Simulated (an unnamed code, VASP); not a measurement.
**InMoSe3 in VASP and in the unnamed code**

```
In Mo Se
1.0
     7.22606    0.00000    0.00000
    -3.61303    6.25796    0.00000
     0.00000    0.00000    5.94395
In Mo Se
2 2 6
Direct
  0.33333 0.66667 0.75000
  0.66667 0.33333 0.25000
  0.00000 0.00000 0.00000
  0.00000 0.00000 0.50000
  0.16571 0.83429 0.25000
  0.33142 0.16571 0.75000
  0.16571 0.33142 0.25000
  0.83429 0.16571 0.75000
  0.66858 0.83429 0.25000
  0.83429 0.66858 0.75000
```

Change from the starting cell: species swapped into the CsCoCl3 type (P6_3/mmc, No. 194).

Alike in both runs: functional PBE; k mesh 2 × 2 × 2; occupations gaussian, width 0.15 eV; collinear spin.

The unnamed code relaxed the structure, and its values are those at the end. VASP's run is a single point on that final structure, the one shown.

|  | VASP | unnamed code |
| --- | --- | --- |
| version | VASP 6.6.1 | unnamed code |
| potentials or method | VASP PAW PBE potentials, release 64 (In_d, Mo_sv, Se) | scalar-relativistic, plane waves, PAW |
| plane-wave cutoff (eV) | 520 | 420 |
| valence electrons in the cell | 90 | 150 |

```csv
,VASP,unnamed code,unnamed code less VASP
gap on the k mesh at the Fermi level (eV),none,none,-
pressure (GPa),0.0,-0.1,-0.09
rms of the force components (eV/Å),0.001,0.010,+0.0085
net moment per atom (μB),0.14,0.14,0.000
size of the moment on the site where the two differ most (μB),0.93,0.79,-0.142
```

Site moments also hang on the region over which each program counts them. A gap of «none» marks a metal or a gap that the smearing closes. With one functional, cell and mesh, what is left measures potentials, basis and numerics. VASP's potentials hold 90 valence electrons a cell and the unnamed code's 150, so a difference there can come from the potentials and not from the codes.

The k mesh is coarse, so the values compare programs but aren't converged.

Cost of the runs:

- unnamed code: 82 s of wall time on 1 thread of an AMD EPYC 7R43 (Zen 3), started by `dft run input.yaml --threads 1 --pin off --max-ram 2560MiB --backend cpu --events-out ev --progress --plain --runs-dir out`.

Each run was timed once on a shared host, so it is rough. The unnamed code's time covers its whole relaxation, of 5 steps. The unnamed code was a development build.
